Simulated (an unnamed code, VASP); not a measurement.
**Two plane-wave programs on AlCo**

```
CELL_PARAMETERS angstrom
0.00000 2.41380 2.41380
2.41380 0.00000 2.41380
2.41380 2.41380 0.00000
ATOMIC_POSITIONS crystal
Co 0.00000 0.00000 0.00000
Al 0.50000 0.50000 0.50000
```

Alike in both runs: task relaxation of cell and atoms; functional PBE; k mesh 14 × 14 × 14; occupations fermi-dirac, width 0.08 eV; no spin polarisation.

```csv
,VASP,unnamed code
version,VASP 6.6.1,unnamed code
potentials or method,"VASP PAW PBE potentials, release 64 (Co, Al)","PAW with the unnamed code's default frozen-core files, scalar-relativistic"
plane-wave cutoff (eV),600,420
valence electrons in the cell,12,20
```

VASP gave:

* relaxed volume (Å³/atom): 13.73
* relaxed length of the cell vector where the two differ most in proportion (Å): 3.387

Question: Estimate the unnamed code's values.

Answer: Relaxed volume (Å³/atom): 13.74; relaxed length of the cell vector where the two differ most in proportion (Å): 3.387.

VASP's potentials hold 12 valence electrons a cell and the unnamed code's 20, so a difference there can come from the potentials and not from the codes.

How long it took:

|  | VASP | unnamed code |
| --- | --- | --- |
| wall time | not given | 6.4 s |
| run on | 1 core | 1 thread |
| processor | Intel Xeon 6975P-C (Granite Rapids) | Arm Neoverse V2 |
| launch command | `mpirun -np 1 vasp_std > vasp.out` | `dft run input.yaml --threads 1 --pin off --max-ram 3584MiB --backend cpu --events-out ev --progress --plain --runs-dir out` |

Each time is that of a single run on a host shared with other jobs, which can slow it. The unnamed code's time covers its whole relaxation, of 4 steps. The unnamed code was a development build. These times show the scale of the cost.
